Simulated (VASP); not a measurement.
# In (P6_3/mmc) in VASP: further runs

In is run at these levels: LDA; tasks: relaxation of cell and atoms.

Everything below comes from runs of VASP 6.6.1. Logs are shortened: lines on timing, memory, paths and dates and some standing lists are left out, and cuts for length are marked.

### 1 The cell of the first run

It takes space group P6_3/mmc (No. 194, hexagonal). Conventional cell: a = 3.151 Å, b = 3.151 Å, c = 5.305 Å, α = 90.00°, β = 90.00°, γ = 120.00°. Within 4.1 Å of In (site symmetry -6m2) lie 12 In at 3.15 to 3.22 Å.

This isn't the form of In at room conditions, which is tetragonal.

### 2 Relaxation of cell and atoms, LDA, target pressure 5 GPa, at which the enthalpy is minimised

INCAR reads:

```
SYSTEM = In
ALGO     = Normal         ! electronic algorithm
EDIFF    = 1E-6           ! SCF threshold, eV
EDIFFG   = -0.005         ! ionic threshold
ENCUT    = 600            ! plane-wave cutoff, eV
GGA      = CA             ! functional
IBRION   = 2              ! ionic algorithm
ISIF     = 3              ! what is computed and relaxed
ISMEAR   = -1             ! smearing method
LASPH    = .True.         ! aspherical terms in the spheres
LCHARG   = .False.        ! write CHGCAR
LREAL    = .False.        ! projectors in reciprocal space
LWAVE    = .False.        ! write WAVECAR
NELM     = 100            ! most SCF steps
NSW      = 32             ! ionic steps
PREC     = Accurate       ! precision mode
PSTRESS  = 50.0         
SIGMA    = 0.05           ! smearing width, eV
```

KPOINTS reads:

```
k-points
0
Gamma
  14 14 8
  0 0 0
```

POSCAR reads:

```
In
1.0
    3.1505746814      0.0000000000      0.0000000000
   -1.5752873407      2.7284777106      0.0000000000
    0.0000000000      0.0000000000      5.3046835274
In
2
Direct
    0.3333333333      0.6666666667      0.2500000000
    0.6666666667      0.3333333333      0.7500000000
```

Potentials or basis: VASP PAW LDA potentials, release 64 (In_d).

Command:

```sh
$ cat potpaw_LDA.64/In_d/POTCAR > POTCAR
$ mpirun -np 1 vasp_std > vasp.out
```

OUTCAR:

```text
SYSTEM = In
   EDIFF = 1E-6
   EDIFFG = -0.005
   ENCUT = 600
   GGA = CA
   IBRION = 2
   ISIF = 3
   ISMEAR = -1
   LASPH = .True.
   LREAL = .False.
   NELM = 100
   NSW = 32
   PREC = Accurate
   PSTRESS = 50.0

 ion  position               nearest neighbor table
   1  0.333  0.667  0.250-   2 3.22   2 3.22   2 3.22   2 3.22   2 3.22   2 3.22
   2  0.667  0.333  0.750-   1 3.22   1 3.22   1 3.22   1 3.22   1 3.22   1 3.22

  LATTYP: Found a hexagonal cell.
 ALAT       =     3.1505746814
 C/A-ratio  =     1.6837193413

  Lattice vectors:

 A1 = (   3.1505746814,   0.0000000000,   0.0000000000)
 A2 = (  -1.5752873407,   2.7284777106,   0.0000000000)
 A3 = (   0.0000000000,   0.0000000000,   5.3046835274)

Analysis of symmetry for initial positions (statically):
=====================================================================
 Subroutine PRICEL returns:
 Original cell was already a primitive cell.

 Routine SETGRP: Setting up the symmetry group for a
 hexagonal supercell.

 Subroutine GETGRP returns: Found 24 space group operations
 (whereof 12 operations were pure point group operations)
 out of a pool of 24 trial point group operations.

The static configuration has the point symmetry D_3d.
 The point group associated with its full space group is D_6h.

Analysis of symmetry for dynamics (positions and initial velocities):
=====================================================================
 Subroutine PRICEL returns:
 Original cell was already a primitive cell.

 Routine SETGRP: Setting up the symmetry group for a
 hexagonal supercell.

 Subroutine GETGRP returns: Found 24 space group operations
 (whereof 12 operations were pure point group operations)
 out of a pool of 24 trial point group operations.

The dynamic configuration has the point symmetry D_3d.
 The point group associated with its full space group is D_6h.

 Subroutine INISYM returns: Found 24 space group operations
 (whereof 12 operations are pure point group operations),
 and found     1 'primitive' translations

----------------------------------------------------------------------------------------

                                     Primitive cell

  volume of cell :      45.6005
[... 147 lines left out ...]
  in kB       51.0329894     51.0329894     51.4163872      0.0000000      0.0000000      0.0000000
  external PRESSURE =       1.1607887 kB  Pullay stress =      50.0000000 kB

 VOLUME and BASIS-vectors are now :
 -----------------------------------------------------------------------------
  energy-cutoff  :      600.00
  volume of cell :       45.60
      direct lattice vectors                 reciprocal lattice vectors
     3.150574681  0.000000000  0.000000000     0.317402411  0.183252367  0.000000000
    -1.575287341  2.728477711  0.000000000     0.000000000  0.366504735  0.000000000
     0.000000000  0.000000000  5.304683527     0.000000000  0.000000000  0.188512660

 POSITION                                       TOTAL-FORCE (eV/Angst)
 -----------------------------------------------------------------------------------
     -0.00000      1.81899      1.32617        -0.000000     -0.000000      0.000000
      1.57529      0.90949      3.97851         0.000000      0.000000      0.000000
 -----------------------------------------------------------------------------------
    total drift:                               -0.000000      0.000000     -0.000000

  FREE ENERGIE OF THE ION-ELECTRON SYSTEM (eV)
  ---------------------------------------------------
  free  energy   TOTEN  =        -6.3594706162 eV

  energy  without entropy=       -6.3527034597  energy(sigma->0) =       -6.35608704

  enthalpy is  TOTEN    =        -4.9363913530 eV   P V=        1.4230792632

--------------------------------------- Ionic step        2  -------------------------------------------

 number of electron      26.0000003 magnetization

 Free energy of the ion-electron system (eV)
  ---------------------------------------------------
  ext. energy  EPLUGINS =         0.00000000
  ---------------------------------------------------
  free energy    TOTEN  =        -6.36291008 eV

  energy without entropy =       -6.35616186  energy(sigma->0) =       -6.35953597

 E-fermi :   8.9508     XC(G=0): -11.1871

 val. band max:        8.9261141649   @ k =   0.3571   0.0000   0.1250
 cond. band min:       8.9941842465   @ k =   0.4286   0.0000   0.2500
 fundamental gap:      0.0680700816
 Fermi energy:         8.9508280873

 k-point     1 :       0.0000    0.0000    0.0000
  band No.  band energies     occupation
      1      -6.0041      2.00000
      2      -5.9006      2.00000
      3      -5.8353      2.00000
      4      -5.8353      2.00000
      5      -5.7958      2.00000
      6      -5.7958      2.00000
[... 457 lines left out ...]
      4      -5.7809      2.00000
      5      -5.7435      2.00000
      6      -5.6719      2.00000
[... 9 lines left out ...]
     16      11.2146      0.00000
     17      12.1477      0.00000

 [... further k-points ...]

------------------------ aborting loop because EDIFF is reached ----------------------------------------

  FORCE on cell =-STRESS in cart. coord.  units (eV):
  Direction    XX          YY          ZZ          XY          YZ          ZX
  --------------------------------------------------------------------------------------
  -------------------------------------------------------------------------------------
  Total        1.4172352      1.4172352      1.4232454      0.0000000      0.0000000     -0.0000000
  in kB       49.6758140     49.6758140     49.8864771      0.0000000      0.0000000     -0.0000000
  external PRESSURE =      -0.2539650 kB  Pullay stress =      50.0000000 kB

 VOLUME and BASIS-vectors are now :
 -----------------------------------------------------------------------------
  energy-cutoff  :      600.00
  volume of cell :       45.71
      direct lattice vectors                 reciprocal lattice vectors
     3.152809004  0.000000000  0.000000000     0.317177475  0.183122501 -0.000000000
    -1.576404502  2.730412691 -0.000000000    -0.000000000  0.366245001 -0.000000000
     0.000000000  0.000000000  5.309841770    -0.000000000  0.000000000  0.188329529

 POSITION                                       TOTAL-FORCE (eV/Angst)
 -----------------------------------------------------------------------------------
     -0.00000      1.82028      1.32746        -0.000000      0.000000      0.000000
      1.57640      0.91014      3.98238         0.000000     -0.000000      0.000000
 -----------------------------------------------------------------------------------
    total drift:                               -0.000000      0.000000     -0.000000

  FREE ENERGIE OF THE ION-ELECTRON SYSTEM (eV)
  ---------------------------------------------------
  free  energy   TOTEN  =        -6.3629100764 eV

  energy  without entropy=       -6.3561618556  energy(sigma->0) =       -6.35953597

  enthalpy is  TOTEN    =        -4.9364259031 eV   P V=        1.4264841733

 reached required accuracy - stopping structural energy minimisation
```

CONTCAR:

```text
In
   1.00000000000000
     3.1528090042674037    0.0000000000000000    0.0000000000000000
    -1.5764045021337019    2.7304126909625457   -0.0000000000000000
     0.0000000000000000    0.0000000000000000    5.3098417699579006
  In
     2
Direct
     0.3333333332999970    0.6666666667000030    0.2500000000000000
     0.6666666667000030    0.3333333332999970    0.7500000000000000

  0.00000000E+00  0.00000000E+00  0.00000000E+00
  0.00000000E+00  0.00000000E+00  0.00000000E+00
```

It took 1.8 min on 1 thread of Intel Xeon Platinum 8559C (Emerald Rapids), shared host; peak memory 0.22 GiB.

Results:

| Property | Result |
| --- | --- |
| Free energy | -6.3629 eV |
| Relaxed volume | 22.85 Å³/atom |
| Relaxed cell | a = 3.153 Å, b = 3.153 Å, c = 5.310 Å, α = 90.00°, β = 90.00°, γ = 120.00° |
| Space group after relaxing (to 0.1 Å) | P6_3/mmc (No. 194) |
| Energy change on relaxing (the run minimises the enthalpy) | -1.7 meV/atom |
| Ionic steps | 2 |
| Pressure after relaxing | 5.0 GPa |
| Band gap on the k mesh | zero (bands 13 and 14 overlap by 6.94 eV) |

Step by step:
| step | energy change (eV) | largest force (eV/Å) | pressure (GPa) | volume (Å³) |
| --- | --- | --- | --- | --- |
| 1 | 0.0000 | 0.0000 | 5.12 | 45.60 |
| 2 | -0.0034 | 0.0000 | 4.97 | 45.71 |

Final structure:
```
In
1.0
     3.15281    0.00000    0.00000
    -1.57640    2.73041    0.00000
     0.00000    0.00000    5.30984
In
2
Direct
  0.33333 0.66667 0.25000
  0.66667 0.33333 0.75000
```

Caveat: the cell is relaxed towards a set pressure, so the run minimises the enthalpy, not the energy; spin-orbit coupling is left out, which moves the levels of the heavy elements.

(Continued in part 2 of 2.)

The gap in the log of VASP goes by the Fermi energy; the results here count the filled bands.